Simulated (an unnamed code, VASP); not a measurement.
Two plane-wave programs on Ta3BN3

Contents of INCAR:

```
  PREC = Accurate
  ENCUT = 600
  EDIFF = 1E-6
  ISMEAR = 0
  SIGMA = 0.15
  LREAL = F
  LASPH = T
  NELM = 80
  ALGO = Normal
  ISIF = 3
  LWAVE = F
  LCHARG = F
  GGA = PE
  IBRION = 2
  NSW = 36
  EDIFFG = -0.08
```

File KPOINTS:

```
regular mesh
0
Gamma
  3 3 2
```

The input POSCAR:

```
Ta3BN3
1.0
    4.4980143700      0.0000000000      0.0000000000
    0.0000000000      4.4980143700      0.0000000000
    0.0000000000      0.0000000000      5.3502814200
Ta B N
3 1 3
Direct
    0.5000000000      0.0000000000      0.3261469100
    0.0000000000      0.5000000000      0.3261469100
    0.0000000000      0.0000000000      0.0769174800
    0.0000000000      0.0000000000      0.7423020800
    0.5000000000      0.0000000000      0.9285469300
    0.0000000000      0.5000000000      0.9285469300
    0.5000000000      0.5000000000      0.5472737300
```

Input for the unnamed code:

```yaml
crystal:
  lattice:
    - [4.49801437, 0.0, 0.0]
    - [0.0, 4.49801437, 0.0]
    - [0.0, 0.0, 5.35028142]
  atoms:
    - { symbol: Ta, position: [0.5, 0.0, 0.32614691] }
    - { symbol: Ta, position: [0.0, 0.5, 0.32614691] }
    - { symbol: Ta, position: [0.0, 0.0, 0.07691748] }
    - { symbol: B, position: [0.0, 0.0, 0.74230208] }
    - { symbol: "N", position: [0.5, 0.0, 0.92854693] }
    - { symbol: "N", position: [0.0, 0.5, 0.92854693] }
    - { symbol: "N", position: [0.5, 0.5, 0.54727373] }
basis:
  ecutwfc: 420
kpoints:
  mp_grid: { grid: [3, 3, 2] }
hamiltonian:
  xc: pbe
scf:
  occupations: { method: gaussian, width: 0.15 }
  lower_state_search: "off"
output:
  forces: true
  stress: true
  eigenvalues: true
relax:
  adjacent_minimum: "off"
  f_tol: 0.08
  max_steps: 16
  cell: { stress_tol: 0.8 }
```

Alike in both runs: task relaxation of cell and atoms; functional PBE; k mesh 3 × 3 × 2; occupations gaussian, width 0.15 eV; no spin polarisation.

```csv
,VASP,unnamed code
version,VASP 6.6.1,unnamed code
potentials or method,"VASP PAW PBE potentials, release 64 (Ta_pv, B, N)","scalar-relativistic, plane waves, PAW"
plane-wave cutoff (eV),600,420
valence electrons in the cell,51,57
```

|  | VASP | unnamed code | unnamed code less VASP |
| --- | --- | --- | --- |
| gap on the k mesh at the Fermi level, each at its own relaxed structure (eV) | none | none | - |
| relaxed volume (Å³/atom) | 11.79 | 11.77 | -0.023 |
| relaxed length of the cell vector where the two differ most in proportion (Å) | 4.340 | 4.334 | -0.0060 |

A gap of «none» marks a metal or a gap that the smearing closes. VASP's potentials hold 51 valence electrons a cell and the unnamed code's 57, so a difference there can come from the potentials and not from the codes.

The k mesh is coarse, so the values compare programs but aren't converged. Neither program's run includes spin-orbit coupling. Noted on VASP's run: the volume moved by over 15 %.

Cost of the runs:

- unnamed code: 45 s of wall time on 1 thread of an Arm Neoverse V1, started by `dft run input.yaml --threads 1 --pin off --max-ram 2560MiB --backend cpu --events-out ev --progress --plain --runs-dir out`.

Each time is that of a single run on a host shared with other jobs, which can slow it. The unnamed code's time covers its whole relaxation, of 16 steps. The unnamed code was a development build. These times show the scale of the cost.
